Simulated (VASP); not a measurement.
Here is a VASP 6.6.1 calculation.

INCAR

```
SYSTEM = Fe2O3
ALGO = Normal
EDIFF = 1E-6
ENCUT = 600
GGA = PE
GGA_COMPAT = .FALSE.
ISIF = 2
ISMEAR = 0
LASPH = .TRUE.
LCHARG = .FALSE.
LREAL = .FALSE.
LWAVE = .FALSE.
NBANDS = 45
NELM = 120
PREC = Accurate
SIGMA = 0.05
```

Contents of KPOINTS:

```
k-points
0
G
  6 6 6
  0 0 0
```

POSCAR

```
Fe2O3
1.0
    2.3865028372      1.3778480555      4.4345385950
   -2.3865028372      1.3778480555      4.4345385950
    0.0000000000     -2.7556961109      4.4345385950
Fe O
4 6
Direct
    0.3454541921      0.3454541921      0.3454541921
    0.1545458079      0.1545458079      0.1545458079
    0.6545458079      0.6545458079      0.6545458079
    0.8454541921      0.8454541921      0.8454541921
    0.5632180980      0.9367819020      0.2500000000
    0.2500000000      0.5632180980      0.9367819020
    0.9367819020      0.2500000000      0.5632180980
    0.4367819020      0.0632180980      0.7500000000
    0.7500000000      0.4367819020      0.0632180980
    0.0632180980      0.7500000000      0.4367819020
```

Potentials or basis: VASP PAW PBE potentials, release 64 (Fe, O).

Launch:

```sh
$ cat potpaw_PBE.64/Fe/POTCAR potpaw_PBE.64/O/POTCAR > POTCAR
$ mpirun -np 1 vasp_std > vasp.out
```

(1) Predict the pressure.

(2) Predict the largest force.

(3) What does it give for the band gap on the k mesh?

## Answers

(1) -0.6 GPa.

(2) 0.243 eV/Å.

(3) zero (bands 34 and 35 overlap by 0.36 eV).

Caveat: the run has no spin polarisation; semilocal functionals often make such compounds metallic where correlation or magnetic order opens a gap, which also shifts bond lengths.

The PBE single point behind this (10 atoms in its input) took 3.6 min (wall time) on one MPI rank of Intel Xeon (Emerald Rapids). The host was shared with other jobs.
